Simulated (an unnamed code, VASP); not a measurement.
## Two plane-wave programs on BaTiO3

Contents of INCAR:

```
SYSTEM = BaTiO3
ALGO = Normal
EDIFF = 1E-6
ENCUT = 520
GGA = PE
ISIF = 2
ISMEAR = 0
LASPH = .True.
LCHARG = .True.
LELF = .True.
LREAL = .False.
LVHAR = .True.
LWAVE = .False.
NBANDS = 28
NELM = 60
PREC = Accurate
SIGMA = 0.05
```

The input KPOINTS:

```
k-points
0
Gamma
  6 6 6
  0 0 0
```

Contents of POSCAR:

```
BaTiO3
1.0
    2.9560516392      1.8140423605      2.3563003940
   -2.7700897429      1.4919469078      2.3563003940
   -0.1859618963     -3.3059892684      2.3563003940
Ba Ti O
1 1 3
Direct
    0.0049545205      0.0049545205      0.0049545205
    0.5191875227      0.5191875227      0.5191875227
    0.4883938465      0.4883938465      0.9777702638
    0.4883938465      0.9777702638      0.4883938465
    0.9777702638      0.4883938465      0.4883938465
```

Input for the unnamed code:

```yaml
crystal:
  lattice:
    - [2.9560516392, 1.8140423605, 2.356300394]
    - [-2.7700897429, 1.4919469078, 2.356300394]
    - [-0.1859618963, -3.3059892684, 2.356300394]
  atoms:
    - { symbol: Ba, position: [0.0049545205, 0.0049545205, 0.0049545205] }
    - { symbol: Ti, position: [0.5191875227, 0.5191875227, 0.5191875227] }
    - { symbol: O, position: [0.4883938465, 0.4883938465, 0.9777702638] }
    - { symbol: O, position: [0.4883938465, 0.9777702638, 0.4883938465] }
    - { symbol: O, position: [0.9777702638, 0.4883938465, 0.4883938465] }
basis:
  ecutwfc: 420
kpoints:
  mp_grid: { grid: [6, 6, 6] }
hamiltonian:
  xc: pbe
scf:
  occupations: { method: gaussian, width: 0.05 }
output:
  forces: true
  stress: true
  eigenvalues: true
```

Change from the starting cell: strain +0.1125 x Voigt [0, 0, 0, 0, 0, 1], atoms carried along.

Alike in both runs: task single point; functional PBE; k mesh 6 × 6 × 6; occupations gaussian, width 0.05 eV; no spin polarisation.

```csv
,VASP,unnamed code
version,VASP 6.6.1,unnamed code
potentials or method,"VASP PAW PBE potentials, release 64 (Ba_sv, Ti_sv, O)","scalar-relativistic, plane waves, PAW"
plane-wave cutoff (eV),520,420
valence electrons in the cell,40,40
```

The unnamed code gave:

```
gap on the k mesh at the Fermi level (eV)                     : 2.30
least direct gap on the mesh (eV)                             : 2.70
pressure (GPa)                                                : 1.6
traceless stress, the component that is largest in VASP (GPa) : -11.64
rms of the force components (eV/Å)                            : 0.277
```

What did VASP give for the same quantities?

gap on the k mesh at the Fermi level (eV): 2.27; least direct gap on the mesh (eV): 2.69; pressure (GPa): 3.2; traceless stress, the component that is largest in VASP (GPa): -12.01; rms of the force components (eV/Å): 0.295.

Atom by atom the forces differ by 0.039 eV/Å (rms over components).

Neither program's run includes spin-orbit coupling.

Run times:

- unnamed code: 14 s of wall time on 1 thread of an Arm Neoverse V2, started by `dft run input.yaml --threads 1 --pin off --max-ram 2560MiB --backend cpu --events-out ev --progress --plain --runs-dir out`.

Each run was timed once on a shared host, so it is rough. A run may also have computed things that aren't shown. The unnamed code was a development build. These times show the scale of the cost.
